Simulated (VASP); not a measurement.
# MgO (Immm) in VASP: a series of runs

MgO is run at these levels: PBEsol; tasks: single point, relaxation of the atoms.

All numbers are computed with VASP 6.6.1; they aren't measurements. Logs are shortened: lines on timing, memory, paths and dates and some standing lists are left out, and cuts for length are marked.

## Step 1: The cell of the first run

Symmetry: Immm, No. 71, orthorhombic system. The conventional cell has a = 2.950 Å, b = 2.993 Å, c = 4.173 Å, α = 90.00°, β = 90.00°, γ = 90.00°. Mg (site symmetry mmm) has 6 O at 2.09 to 2.10 Å within 2.8 Å. Within 2.8 Å of O (site symmetry mmm) lie 6 Mg at 2.09 to 2.10 Å.

## Step 2: Single point, PBEsol (strained cell)

File INCAR:

```
PREC     = Accurate       # precision mode
ENCUT    = 600            # plane-wave cutoff, eV
EDIFF    = 1E-6           # SCF threshold, eV
ISMEAR   = 0              # smearing method
SIGMA    = 0.02           # smearing width, eV
LREAL    = F              # projectors in reciprocal space
LASPH    = T              # aspherical terms in the spheres
NELM     = 120            # most SCF steps
ALGO     = Normal         # electronic algorithm
ISIF     = 2              # what is computed and relaxed
LWAVE    = F              # write WAVECAR
LCHARG   = F              # write CHGCAR
GGA      = PS             # functional
NBANDS   = 11             # bands
GGA_COMPAT= F
```

File KPOINTS:

```
Automatic mesh
0
Gamma
  8 8 8
```

File POSCAR:

```
MgO
1.0
    0.0150839415      2.1013882409      2.0863042994
    2.1013882409      0.0150839415      2.0863042994
    2.1164721824      2.1164721824      0.0000000000
Mg O
1 1
Direct
    0.0000000000      0.0000000000      0.0000000000
    0.5000000000      0.5000000000      0.5000000000
```

Potentials or basis: VASP PAW PBE potentials, release 64 (Mg, O).

Command:

```
> cat potpaw_PBE.64/Mg/POTCAR potpaw_PBE.64/O/POTCAR > POTCAR
> mpirun -np 1 vasp_std > vasp.out
```

OUTCAR:

```text
PREC = Accurate
   ENCUT = 600
   EDIFF = 1E-6
   ISMEAR = 0
   LREAL = F
   LASPH = T
   NELM = 120
   ISIF = 2
   GGA = PS

 ion  position               nearest neighbor table
   1  0.000  0.000  0.000-   2 2.09   2 2.09   2 2.10   2 2.10   2 2.10   2 2.10
   2  0.500  0.500  0.500-   1 2.09   1 2.09   1 2.10   1 2.10   1 2.10   1 2.10

  LATTYP: Found a body centered orthorhombic cell.
 ALAT       =     2.9504798354
 B/A-ratio  =     1.0144599630
 C/A-ratio  =     1.4142135624

  Lattice vectors:

 A1 = (   2.1013882409,   0.0150839415,  -2.0863042994)
 A2 = (  -2.1013882409,  -0.0150839415,  -2.0863042994)
 A3 = (   0.0150839415,   2.1013882409,   2.0863042994)

Analysis of symmetry for initial positions (statically):
=====================================================================
 Subroutine PRICEL returns:
 Original cell was already a primitive cell.

 Routine SETGRP: Setting up the symmetry group for a
 body centered orthorhombic supercell.

 Subroutine GETGRP returns: Found  8 space group operations
 (whereof  8 operations were pure point group operations)
 out of a pool of  8 trial point group operations.

The static configuration has the point symmetry D_2h.

Analysis of symmetry for dynamics (positions and initial velocities):
=====================================================================
 Subroutine PRICEL returns:
 Original cell was already a primitive cell.

 Routine SETGRP: Setting up the symmetry group for a
 body centered orthorhombic supercell.

 Subroutine GETGRP returns: Found  8 space group operations
 (whereof  8 operations were pure point group operations)
 out of a pool of  8 trial point group operations.

The dynamic configuration has the point symmetry D_2h.

 Subroutine INISYM returns: Found  8 space group operations
 (whereof  8 operations are pure point group operations),
 and found     1 'primitive' translations

----------------------------------------------------------------------------------------

                                     Primitive cell

  volume of cell :      18.4246

  direct lattice vectors                    reciprocal lattice vectors
     0.015083941  2.101388241  2.086304299    -0.239658232  0.239658232  0.239658232
     2.101388241  0.015083941  2.086304299     0.239658232 -0.239658232  0.239658232
     2.116472182  2.116472182  0.000000000     0.236242179  0.236242179 -0.239658232

  length of vectors
     2.961203420  2.961203420  2.993143665     0.415100234  0.415100234  0.411165177

  position of ions in fractional coordinates (direct lattice)
     0.000000000  0.000000000  0.000000000
     0.500000000  0.500000000  0.500000000

  ion indices of the primitive-cell ions
   primitive index   ion index
                 1           1
                 2           2

----------------------------------------------------------------------------------------

 KPOINTS: Automatic mesh

Automatic generation of k-mesh.
 Grid dimensions read from file:
 generate k-points for:    8    8    8

 Generating k-lattice:

  Cartesian coordinates                     Fractional coordinates (reciprocal lattice)
    -0.029957279  0.029957279  0.029957279     0.125000000  0.000000000  0.000000000
     0.029957279 -0.029957279  0.029957279     0.000000000  0.125000000  0.000000000
     0.029530272  0.029530272 -0.029957279     0.000000000  0.000000000  0.125000000

  Length of vectors
     0.051887529  0.051887529  0.051395647

  Shift w.r.t. Gamma in fractional coordinates (k-lattice)
     0.000000000  0.000000000  0.000000000

 Subroutine IBZKPT returns following result:
 ===========================================

 Found     95 irreducible k-points:

 Following reciprocal coordinates:
            Coordinates               Weight
  0.000000  0.000000  0.000000      1.000000
  0.125000  0.000000  0.000000      4.000000
  0.250000  0.000000  0.000000      4.000000
  0.375000  0.000000  0.000000      4.000000
  0.500000  0.000000  0.000000      2.000000
  0.125000  0.125000  0.000000      2.000000
[... 16 lines left out ...]
  0.125000  0.000000  0.125000      4.000000
  0.250000  0.000000  0.125000      8.000000
 [... further k-points ...]
   k-points           NKPTS =     95   k-points in BZ     NKDIM =     95   number of bands    NBANDS=     11
   number of dos      NEDOS =    301   number of ions     NIONS =      2
   total plane-waves  NPLWV =  13824
   dimension x,y,z NGX =    24 NGY =   24 NGZ =   24
   dimension x,y,z NGXF=    48 NGYF=   48 NGZF=   48
   ions per type =               1   1
   NGX,Y,Z   is equivalent  to a cutoff of  13.47, 13.47, 13.33 a.u.
   NGXF,Y,Z  is equivalent  to a cutoff of  26.95, 26.95, 26.66 a.u.
 SYSTEM =  unknown system
   PREC   = accura    normal or accurate (medium, high low for compatibility)
   ISTART =      0    job   : 0-new  1-cont  2-samecut
   ICHARG =      2    charge: 1-file 2-atom 10-const
   ISPIN  =      1    spin polarized calculation?
   LNONCOLLINEAR =      F non collinear calculations
   LSORBIT =      F    spin-orbit coupling
   LASPH  =      T    aspherical Exc in radial PAW
   ENCUT  =  600.0 eV  44.10 Ry    6.64 a.u.   5.91  5.91  5.98*2*pi/ulx,y,z
   NELM   =    120;   NELMIN=  2; NELMDL= -5     # of ELM steps
   EDIFF  = 0.1E-05   stopping-criterion for ELM
   LREAL  =      F    real-space projection
   EDIFFG = 0.1E-04   stopping-criterion for IOM
   NSW    =      0    number of steps for IOM
   IBRION =     -1    ionic relax: 0-MD 1-quasi-New 2-CG
   NFREE  =      0    steps in history (QN), initial steepest desc. (CG)
   ISIF   =      2    stress and relaxation
   ISYM   =      2    0-nonsym 1-usesym 2-fastsym
   POTIM  = 0.5000    time-step for ionic-motion
   TEBEG  =    0.0;   TEEND  =   0.0 temperature during run
   PSTRESS=    0.0 pullay stress
   NELECT =       8.0000    total number of electrons
   NUPDOWN=      -1.0000    fix difference up-down
   EMIN   =  10.00;   EMAX   =-10.00  energy-range for DOS
   EFERMI =   0.00;   METHOD = LEGACY
   ISMEAR =     0;   SIGMA  =   0.02  broadening in eV -4-tet -1-fermi 0-gaus
   EFERMI_NEDOS =   21; number of points for ismear=-14 and -15
   IALGO  =     38    algorithm
   IMIX   =      4    mixing-type and parameters
     AMIX     =   0.40;   BMIX     =  1.00
     AMIX_MAG =   1.60;   BMIX_MAG =  1.00
  volume/ion in A,a.u.               =       9.21        62.17
  Fermi-wavevector in a.u.,A,eV,Ry     =   1.239668  2.342634 20.909131  1.536778
  Thomas-Fermi vector in A             =   2.374142
   LORBIT       =      0    0 simple, 1 ext, 2 COOP (PROOUT), +10 PAW based schemes
   GGA     = PS    functional components
   LHFCALC =     F    Hartree Fock is set to
   AEXX    =    0.0000 exact exchange contribution
   IVDW    =     0    specifies the selected vdW correction
   LEPSILON=     F    determine dielectric tensor
   LRPA    =     F    only Hartree local field effects (RPA)
 non-spin polarized calculation
 Gauss-broadening in eV      SIGMA  =   0.02
  energy-cutoff  :      600.00
  volume of cell :       18.42
 maximum number of plane-waves:       628
   NGX = 11   NGY = 11   NGZ = 11

 number of electron       8.0000003 magnetization

 Free energy of the ion-electron system (eV)
  ---------------------------------------------------
  ext. energy  EPLUGINS =         0.00000000
  ---------------------------------------------------
  free energy    TOTEN  =       -12.51161637 eV

  energy without entropy =      -12.51161637  energy(sigma->0) =      -12.51161637

 E-fermi :   3.4284     XC(G=0): -11.3774

 val. band max:        3.2306932396   @ k =   0.0000   0.0000   0.0000
 cond. band min:       7.9386900791   @ k =   0.0000   0.0000   0.0000
 fundamental gap:      4.7079968395
 Fermi energy:         3.4284403600

 k-point     1 :       0.0000    0.0000    0.0000
  band No.  band energies     occupation
      1     -14.1069      2.00000
      2       3.1227      2.00000
      3       3.1596      2.00000
      4       3.2307      2.00000
      5       7.9387      0.00000
      6      18.6469      0.00000
      7      18.9367      0.00000
      8      19.0692      0.00000
      9      22.7575      0.00000
     10      24.5458      0.00000
     11      24.7818      0.00000

 k-point     2 :       0.1250    0.0000    0.0000
  band No.  band energies     occupation
      1     -13.9343      2.00000
      2       2.2292      2.00000
      3       3.0119      2.00000
      4       3.0756      2.00000
      5       8.8576      0.00000
      6      17.2616      0.00000
      7      19.0210      0.00000
      8      19.3493      0.00000
      9      23.5567      0.00000
     10      23.8386      0.00000
     11      25.0066      0.00000

 k-point     3 :       0.2500    0.0000    0.0000
  band No.  band energies     occupation
      1     -13.4843      2.00000
      2       0.4806      2.00000
      3       2.7575      2.00000
      4       2.8247      2.00000
      5      10.2715      0.00000
      6      15.7249      0.00000
      7      19.5546      0.00000
      8      19.8639      0.00000
      9      23.1364      0.00000
     10      23.4662      0.00000
     11      25.2216      0.00000
[... 267 lines left out ...]
 k-point    23 :       0.1250    0.0000    0.1250
  band No.  band energies     occupation
      1     -13.8836      2.00000
      2       2.1167      2.00000
      3       2.9196      2.00000
      4       2.9445      2.00000
      5       9.1582      0.00000
      6      16.6473      0.00000
      7      19.4273      0.00000
      8      19.4652      0.00000
      9      21.9822      0.00000
     10      25.2052      0.00000
     11      26.0138      0.00000

 k-point    24 :       0.2500    0.0000    0.1250
  band No.  band energies     occupation
      1     -13.5319      2.00000
      2       0.8748      2.00000
      3       2.6429      2.00000
      4       2.6754      2.00000
      5      10.4460      0.00000
      6      15.3491      0.00000
      7      19.4250      0.00000
      8      19.9900      0.00000
      9      21.1623      0.00000
     10      25.1278      0.00000
     11      27.1696      0.00000

 [... further k-points ...]

------------------------ aborting loop because EDIFF is reached ----------------------------------------

  FORCE on cell =-STRESS in cart. coord.  units (eV):
  Direction    XX          YY          ZZ          XY          YZ          ZX
  --------------------------------------------------------------------------------------
  -------------------------------------------------------------------------------------
  Total        0.1464059      0.1464059      0.3279723     -0.2415115      0.0000000      0.0000000
  in kB       12.7312560     12.7312560     28.5200226    -21.0015086      0.0000000      0.0000000
  external PRESSURE =      17.9941782 kB  Pullay stress =       0.0000000 kB

 VOLUME and BASIS-vectors are now :
 -----------------------------------------------------------------------------
  energy-cutoff  :      600.00
  volume of cell :       18.42
      direct lattice vectors                 reciprocal lattice vectors
     0.015083941  2.101388241  2.086304299    -0.239658232  0.239658232  0.239658232
     2.101388241  0.015083941  2.086304299     0.239658232 -0.239658232  0.239658232
     2.116472182  2.116472182  0.000000000     0.236242179  0.236242179 -0.239658232

 POSITION                                       TOTAL-FORCE (eV/Angst)
 -----------------------------------------------------------------------------------
      0.00000      0.00000      0.00000        -0.000000     -0.000000     -0.000000
      2.11647      2.11647      2.08630         0.000000      0.000000      0.000000
 -----------------------------------------------------------------------------------
    total drift:                               -0.000000     -0.000000      0.000000

  FREE ENERGIE OF THE ION-ELECTRON SYSTEM (eV)
  ---------------------------------------------------
  free  energy   TOTEN  =       -12.5116163684 eV

  energy  without entropy=      -12.5116163684  energy(sigma->0) =      -12.51161637
```

Wall time 12 s (1 thread of Intel Xeon 8481C, shared host); peak memory 0.15 GiB.

What came out:

```yaml
Free_energy: -12.5116 eV
Pressure: 1.8 GPa
Band_gap_on_the_k_mesh: 4.71 eV
```

Stress tensor (GPa, compression positive):
```
 1.27 -2.10  0.00
-2.10  1.27  0.00
 0.00  0.00  2.85
```

Levels at points of the mesh, in eV from the valence-band top:
| k point | band 1 | band 2 | band 3 | band 4 | band 5 | band 6 | band 7 | band 8 | band 9 |
| --- | --- | --- | --- | --- | --- | --- | --- | --- | --- |
| (0.00, 0.00, 0.00) | -17.34 | -0.11 | -0.07 | 0.00 | 4.71 | 15.42 | 15.71 | 15.84 | 19.53 |
| (0.50, 0.00, 0.00) | -15.97 | -4.78 | -0.81 | -0.73 | 7.72 | 12.68 | 16.01 | 16.32 | 20.86 |
| (0.50, 0.50, 0.00) | -15.70 | -4.25 | -1.56 | -1.38 | 8.80 | 9.99 | 13.12 | 18.79 | 19.09 |
| (0.00, 0.00, 0.50) | -16.01 | -4.83 | -0.73 | -0.68 | 7.82 | 12.52 | 16.36 | 16.38 | 20.97 |
| (0.50, 0.00, 0.50) | -15.72 | -4.27 | -1.46 | -1.41 | 8.90 | 9.97 | 13.02 | 18.95 | 19.09 |

Caveat: the cell differs from its parent crystal (strained cell); the PAW data sets were made with another functional, which shifts forces and pressure a little.

[end of part 1 of 2]
